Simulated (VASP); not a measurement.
# Ge (Fd-3m) in VASP: single point with LDA

Aim: the single point of Ge with LDA.

Program: VASP 6.6.1. These are calculated values, not measurements. Logs are shortened: lines on timing, memory, paths and dates and some standing lists are left out, and cuts for length are marked.

**1. The cell of the first run**

Symmetry: Fd-3m, No. 227, cubic system. Conventional cell: a = 5.622 Å, b = 5.622 Å, c = 5.622 Å, α = 90.00°, β = 90.00°, γ = 90.00°. Within 3.2 Å of Ge (site symmetry -43m) lie 4 Ge at 2.43 Å.

**2. Single point, LDA**

Input file POSCAR:

```
Ge
1.0
    0.0000000000      2.8107737105      2.8107737105
    2.8107737105      0.0000000000      2.8107737105
    2.8107737105      2.8107737105      0.0000000000
Ge
2
Direct
    0.0000000000      0.0000000000      0.0000000000
    0.2500000000      0.2500000000      0.2500000000
```

Input file INCAR.step1:

```
PREC = Accurate
ENCUT = 410
EDIFF = 1E-6
ISMEAR = 0
SIGMA = 0.1
LREAL = False
LASPH = True
NELM = 120
ALGO = Normal
ISIF = 2
LWAVE = False
LCHARG = True
NBANDS = 21
GGA_COMPAT = False
NEDOS = 2001
LORBIT = 11
```

Input file KPOINTS.step1:

```
Automatic mesh
0
Gamma
  14 14 14
```

Input file INCAR.step2:

```
PREC = Accurate
ENCUT = 410
EDIFF = 1E-6
ISMEAR = -5
SIGMA = 0.1
LREAL = False
LASPH = True
NELM = 120
ALGO = Normal
ISIF = 2
LWAVE = False
LCHARG = False
LORBIT = 10
NEDOS = 1001
ICHARG = 11
GGA_COMPAT = False
```

Input file KPOINTS.step2:

```
Automatic mesh
0
Gamma
  21 21 21
```

Potentials or basis: VASP PAW LDA potentials, release 64 (Ge_d).

Command:

```
$ cat potpaw_LDA.64/Ge_d/POTCAR > POTCAR
$ cp INCAR.step1 INCAR
$ cp KPOINTS.step1 KPOINTS
$ mpirun -np 1 vasp_std > vasp.out
$ cp INCAR.step2 INCAR
$ cp KPOINTS.step2 KPOINTS
$ mpirun -np 1 vasp_std > vasp.out
```

OUTCAR:

```text
PREC = Accurate
   ENCUT = 410
   EDIFF = 1E-6
   ISMEAR = -5
   LREAL = False
   LASPH = True
   NELM = 120
   ISIF = 2
   LORBIT = 10
   ICHARG = 11

 ion  position               nearest neighbor table
   1  0.000  0.000  0.000-   2 2.43   2 2.43   2 2.43   2 2.43
   2  0.250  0.250  0.250-   1 2.43   1 2.43   1 2.43   1 2.43

  LATTYP: Found a face centered cubic cell.
 ALAT       =     5.6215474210

  Lattice vectors:

 A1 = (   0.0000000000,   2.8107737105,   2.8107737105)
 A2 = (   2.8107737105,   0.0000000000,   2.8107737105)
 A3 = (   2.8107737105,   2.8107737105,   0.0000000000)

Analysis of symmetry for initial positions (statically):
=====================================================================
 Subroutine PRICEL returns:
 Original cell was already a primitive cell.

 Routine SETGRP: Setting up the symmetry group for a
 face centered cubic supercell.

 Subroutine GETGRP returns: Found 48 space group operations
 (whereof 24 operations were pure point group operations)
 out of a pool of 48 trial point group operations.

The static configuration has the point symmetry T_d .
 The point group associated with its full space group is O_h .

Analysis of symmetry for dynamics (positions and initial velocities):
=====================================================================
 Subroutine PRICEL returns:
 Original cell was already a primitive cell.

 Routine SETGRP: Setting up the symmetry group for a
 face centered cubic supercell.

 Subroutine GETGRP returns: Found 48 space group operations
 (whereof 24 operations were pure point group operations)
 out of a pool of 48 trial point group operations.

The dynamic configuration has the point symmetry T_d .
 The point group associated with its full space group is O_h .

 Subroutine INISYM returns: Found 48 space group operations
 (whereof 24 operations are pure point group operations),
 and found     1 'primitive' translations

----------------------------------------------------------------------------------------

                                     Primitive cell

  volume of cell :      44.4127

  direct lattice vectors                    reciprocal lattice vectors
     0.000000000  2.810773710  2.810773710    -0.177886963  0.177886963  0.177886963
     2.810773710  0.000000000  2.810773710     0.177886963 -0.177886963  0.177886963
     2.810773710  2.810773710  0.000000000     0.177886963  0.177886963 -0.177886963
[... 90 lines left out ...]
   IBRION =     -1    ionic relax: 0-MD 1-quasi-New 2-CG
   NFREE  =      0    steps in history (QN), initial steepest desc. (CG)
   ISIF   =      2    stress and relaxation
   ISYM   =      2    0-nonsym 1-usesym 2-fastsym
   POTIM  = 0.5000    time-step for ionic-motion
   TEBEG  =    0.0;   TEEND  =   0.0 temperature during run
   PSTRESS=    0.0 pullay stress
   NELECT =      28.0000    total number of electrons
   NUPDOWN=      -1.0000    fix difference up-down
   EMIN   =  10.00;   EMAX   =-10.00  energy-range for DOS
   EFERMI =   0.00;   METHOD = LEGACY
   ISMEAR =    -5;   SIGMA  =   0.10  broadening in eV -4-tet -1-fermi 0-gaus
   EFERMI_NEDOS =   21; number of points for ismear=-14 and -15
   IALGO  =     38    algorithm
   IMIX   =      4    mixing-type and parameters
     AMIX     =   0.40;   BMIX     =  1.00
     AMIX_MAG =   1.60;   BMIX_MAG =  1.00
  volume/ion in A,a.u.               =      22.21       149.86
  Fermi-wavevector in a.u.,A,eV,Ry     =   1.403756  2.652714 26.810701  1.970531
  Thomas-Fermi vector in A             =   2.526386
   LORBIT       =     10    0 simple, 1 ext, 2 COOP (PROOUT), +10 PAW based schemes
   GGA     = CA    functional components
   LHFCALC =     F    Hartree Fock is set to
   AEXX    =    0.0000 exact exchange contribution
   IVDW    =     0    specifies the selected vdW correction
   LEPSILON=     F    determine dielectric tensor
   LRPA    =     F    only Hartree local field effects (RPA)
 non-spin polarized calculation
 Fermi weights with tetrahedron method with Bloechl corrections
  energy-cutoff  :      410.00
  volume of cell :       44.41
 maximum number of plane-waves:       871

 number of electron      28.0000006 magnetization

 Free energy of the ion-electron system (eV)
  ---------------------------------------------------
  ext. energy  EPLUGINS =         0.00000000
  ---------------------------------------------------
  free energy    TOTEN  =       -10.39410950 eV

  energy without entropy =      -10.39410950  energy(sigma->0) =      -10.39410950

 E-fermi :   4.9319     XC(G=0): -10.3798

 val. band max:        4.9099439486   @ k =   0.0000   0.0000   0.0000
 cond. band min:       4.9448659858   @ k =   0.0000   0.0000   0.0000
 fundamental gap:      0.0349220372
 Fermi energy:         4.9318775352

 k-point     1 :       0.0000    0.0000    0.0000
  band No.  band energies     occupation
      1     -20.0514      2.00000
      2     -20.0514      2.00000
      3     -20.0514      2.00000
      4     -20.0129      2.00000
      5     -20.0129      2.00000
      6     -19.7930      2.00000
[... 481 lines left out ...]
      5     -19.9664      2.00000
      6     -19.8312      2.00000
[... 10 lines left out ...]
     17       8.7141      0.00000
     18      12.0838      0.00000

 [... further k-points ...]

------------------------ aborting loop because EDIFF is reached ----------------------------------------

  FORCE on cell =-STRESS in cart. coord.  units (eV):
  Direction    XX          YY          ZZ          XY          YZ          ZX
  --------------------------------------------------------------------------------------
  -------------------------------------------------------------------------------------
  Total       -0.0762820     -0.0762820     -0.0762820     -0.0000000     -0.0000000     -0.0000000
  in kB       -2.7518499     -2.7518499     -2.7518499     -0.0000000     -0.0000000     -0.0000000
  external PRESSURE =      -2.7518499 kB  Pullay stress =       0.0000000 kB

 VOLUME and BASIS-vectors are now :
 -----------------------------------------------------------------------------
  energy-cutoff  :      410.00
  volume of cell :       44.41
      direct lattice vectors                 reciprocal lattice vectors
     0.000000000  2.810773710  2.810773710    -0.177886963  0.177886963  0.177886963
     2.810773710  0.000000000  2.810773710     0.177886963 -0.177886963  0.177886963
     2.810773710  2.810773710  0.000000000     0.177886963  0.177886963 -0.177886963

 POSITION                                       TOTAL-FORCE (eV/Angst)
 -----------------------------------------------------------------------------------
      0.00000      0.00000      0.00000        -0.000000     -0.000000      0.000000
      1.40539      1.40539      1.40539         0.000000      0.000000     -0.000000
 -----------------------------------------------------------------------------------
    total drift:                                0.000000      0.000000      0.000000

  FREE ENERGIE OF THE ION-ELECTRON SYSTEM (eV)
  ---------------------------------------------------
  free  energy   TOTEN  =       -10.3941095038 eV

  energy  without entropy=      -10.3941095038  energy(sigma->0) =      -10.39410950

 total charge

# of ion       s       p       d       tot
------------------------------------------
    1        1.139   1.284  10.026  12.449
    2        1.139   1.284  10.026  12.449
--------------------------------------------------
tot          2.279   2.568  20.051  24.898
```

OUTCAR.step1:

```text
PREC = Accurate
   ENCUT = 410
   EDIFF = 1E-6
   ISMEAR = 0
   LREAL = False
   LASPH = True
[... 803 lines left out ...]
    total drift:                                0.000000      0.000000      0.000000

  FREE ENERGIE OF THE ION-ELECTRON SYSTEM (eV)
  ---------------------------------------------------
  free  energy   TOTEN  =       -10.3916967830 eV

  energy  without entropy=      -10.3915157652  energy(sigma->0) =      -10.39160627

 total charge

# of ion       s       p       d       tot
------------------------------------------
    1        1.139   1.284  10.026  12.449
    2        1.139   1.284  10.026  12.449
--------------------------------------------------
tot          2.279   2.568  20.051  24.898
```

It took 98 s on 1 thread of Intel Xeon 8481C, shared host; peak memory 0.24 GiB.

What came out:

* Valence electrons inside the program's atomic spheres: Ge 12.45

Levels at points of the mesh, in eV from the valence-band top:
```
           k point  band 12  band 13  band 14  band 15  band 16  band 17
(0.00, 0.00, 0.00)     0.00     0.00     0.00     0.03     2.54     2.54
```
